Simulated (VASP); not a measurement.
Input of a VASP 6.6.1 run:

INCAR

```
SYSTEM = BiS2
PREC = Accurate ; ENCUT = 520
EDIFF = 1E-7 ; ISMEAR = 0
SIGMA = 0.1 ; LREAL = .False.
LASPH = .True. ; NELM = 100
ALGO = Normal ; ISIF = 2
LWAVE = .False. ; LCHARG = .False.
GGA = PE ; NBANDS = 36
```

File KPOINTS:

```
regular mesh
0
Gamma
  4 4 4
  0 0 0
```

File POSCAR:

```
BiS2
1.0
    0.0000000000      3.8840471000      5.5017826000
    3.6614465700      0.0000000000      5.5017826000
    3.6614465700      3.8840471000      0.0000000000
Bi S
2 4
Direct
    0.1566809000      0.1566809000      0.8433191000
    0.8433191000      0.8433191000      0.1566809000
    0.9008994700      0.9008994700      0.5991005300
    0.5991005300      0.5991005300      0.9008994700
    0.0991005300      0.0991005300      0.4008994700
    0.4008994700      0.4008994700      0.0991005300
```

Potentials or basis: VASP PAW PBE potentials, release 64 (Bi_d, S).

Run with:

```console
$ cat potpaw_PBE.64/Bi_d/POTCAR potpaw_PBE.64/S/POTCAR > POTCAR
$ mpirun -np 1 vasp_std > vasp.out
```

Estimate the band gap on the k mesh.

zero (bands 27 and 28 overlap by 1.02 eV).

Estimate the pressure.

1.3 GPa.

Stress tensor (GPa, compression positive):
```
 5.12  0.00  0.00
 0.00  3.50  0.00
 0.00  0.00 -4.61
```

Caveat: spin-orbit coupling is left out, which moves the levels of the heavy elements.

The PBE single point behind this (6 atoms in its input) took 2.1 min (wall time) on one MPI rank of Intel Xeon Platinum 8488C (Sapphire Rapids). The host was shared with other jobs, which can slow a run.
